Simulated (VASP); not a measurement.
Input of a VASP 6.6.1 run:

INCAR

```
SYSTEM = Bi
PREC     = Accurate       ! precision mode
ENCUT    = 500            ! plane-wave cutoff, eV
EDIFF    = 1E-7           ! SCF threshold, eV
ISMEAR   = -1             ! smearing method
SIGMA    = 0.1            ! smearing width, eV
LREAL    = .FALSE.        ! projectors in reciprocal space
LASPH    = .TRUE.         ! aspherical terms in the spheres
NELM     = 120            ! most SCF steps
ALGO     = Normal         ! electronic algorithm
ISIF     = 3              ! what is computed and relaxed
LWAVE    = .FALSE.        ! write WAVECAR
LCHARG   = .FALSE.        ! write CHGCAR
GGA      = PS             ! functional
IBRION   = 2              ! ionic algorithm
NSW      = 80             ! ionic steps
EDIFFG   = -0.05          ! ionic threshold
PSTRESS  = 100.0        
GGA_COMPAT= .FALSE.      
NELMIN   = 4
```

File KPOINTS:

```
regular mesh
0
G
  14 14 14
  0 0 0
```

File POSCAR:

```
Bi
1.0
   -1.9814305300      1.9814305300      1.9814305300
    1.9814305300     -1.9814305300      1.9814305300
    1.9814305300      1.9814305300     -1.9814305300
Bi
1
Direct
    0.0000000000      0.0000000000      0.0000000000
```

Potentials or basis: VASP PAW PBE potentials, release 64 (Bi_d).

Run with:

```bash
$ cat potpaw_PBE.64/Bi_d/POTCAR > POTCAR
$ mpirun -np 1 vasp_std > vasp.out
```

Question: Predict the space group after relaxing (to 0.1 Å).

Answer: Im-3m (No. 229).

Question: What does it give for the relaxed cell?

Answer: a = 3.253 Å, b = 3.253 Å, c = 3.253 Å, α = 109.47°, β = 109.47°, γ = 109.47°.

Question: What does it give for the relaxed volume?

Answer: 26.49 Å³/atom.

Final structure:
```xyz
1
Lattice="-1.8779 1.8779 1.8779 1.8779 -1.8779 1.8779 1.8779 1.8779 -1.8779" Properties=species:S:1:pos:R:3 pbc="T T T"
Bi    0.0000    0.0000    0.0000
```

Caveat: the cell is relaxed towards a set pressure, so the run minimises the enthalpy, not the energy; the PAW data sets were made with another functional, which shifts forces and pressure a little.

Timing: the PBEsol cell relaxation behind this needed 1.7 min on one MPI rank of Intel Xeon 8481C. The host was shared, so the time is rough.
